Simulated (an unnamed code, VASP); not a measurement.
## Two plane-wave programs on Be

```
Be
1.0
     2.43916    0.00000    0.00000
    -1.21958    2.11237    0.00000
     0.00000    0.00000    6.64323
Be
4
Direct
  0.00000 0.00000 0.25000
  0.00000 0.00000 0.75000
  0.33333 0.66667 0.75000
  0.66667 0.33333 0.25000
```

Alike in both runs: task relaxation of cell and atoms; functional PBEsol; k mesh 9 × 9 × 4; occupations gaussian, width 0.1 eV; no spin polarisation.

```csv
,VASP,unnamed code
version,VASP 6.6.1,unnamed code
potentials or method,"VASP PAW PBE potentials, release 64 (Be), cutoff 600 eV","scalar-relativistic, plane waves, PAW"
valence electrons in the cell,8,8
```

The unnamed code gave:

```
gap on the k mesh at the Fermi level, each at its own relaxed structure (eV) : none
relaxed volume (Å³/atom)                                                     : 10.26
relaxed cell length with the largest relative difference (Å)                 : 3.640
```

Question: Which values does VASP return?

Answer: gap on the k mesh at the Fermi level, each at its own relaxed structure (eV): none; relaxed volume (Å³/atom): 10.31; relaxed cell length with the largest relative difference (Å): 3.646.

VASP's potentials were made for PBE, not for PBEsol. A gap of «none» marks a metal or a gap that the smearing closes.

Noted on VASP's run: the volume moved by over 15 %.
